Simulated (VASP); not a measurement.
Wanted: the native input for a VASP 6.6.1 run.

- Task: single point
- Functional: PBE
- Potentials or basis: VASP PAW PBE potentials, release 64 (Al, P)
- Cutoff: 500 eV
- k mesh: 4 × 4 × 4
- Occupations: gaussian, width 0.01 eV
- Spin: no spin polarisation
- Dipole correction: no
- Further INCAR settings: ALGO = Normal; EDIFF = 1e-06; NBANDS = 11

The structure of AlP lies in POSCAR:

```
AlP
1.0
    0.0000000000      2.6344500000      2.6344500000
    2.6344500000      0.0000000000      2.6344500000
    2.6344500000      2.6344500000      0.0000000000
Al P
1 1
Direct
    0.0000000000      0.0000000000      0.0000000000
    0.2500000000      0.2500000000      0.2500000000
```

The input as run:

INCAR

```
PREC = Accurate ; ENCUT = 500
EDIFF = 1E-6 ; ISMEAR = 0
SIGMA = 0.01 ; LREAL = False
LASPH = True ; NELM = 120
ALGO = Normal ; ISIF = 2
LWAVE = False ; LCHARG = False
GGA = PE ; NBANDS = 11
GGA_COMPAT = False
```

KPOINTS

```
Automatic mesh
0
Gamma
  4 4 4
```

Potentials or basis: VASP PAW PBE potentials, release 64 (Al, P).

Run with:

```sh
$ cat potpaw_PBE.64/Al/POTCAR potpaw_PBE.64/P/POTCAR > POTCAR
$ mpirun -np 1 vasp_std > vasp.out
```

Results of the run:

| Property | Result |
| --- | --- |
| Pressure | 14.9 GPa |
| Band gap on the k mesh | 1.32 eV, indirect (least direct gap 3.66 eV) |

Caveat: the k points lie up to 0.52 Å⁻¹ apart.

Wall time 4.5 s on 1 thread of AMD EPYC 7R43 64-Core Processor (Zen 3), on a shared host, peak memory 0.11 GiB.
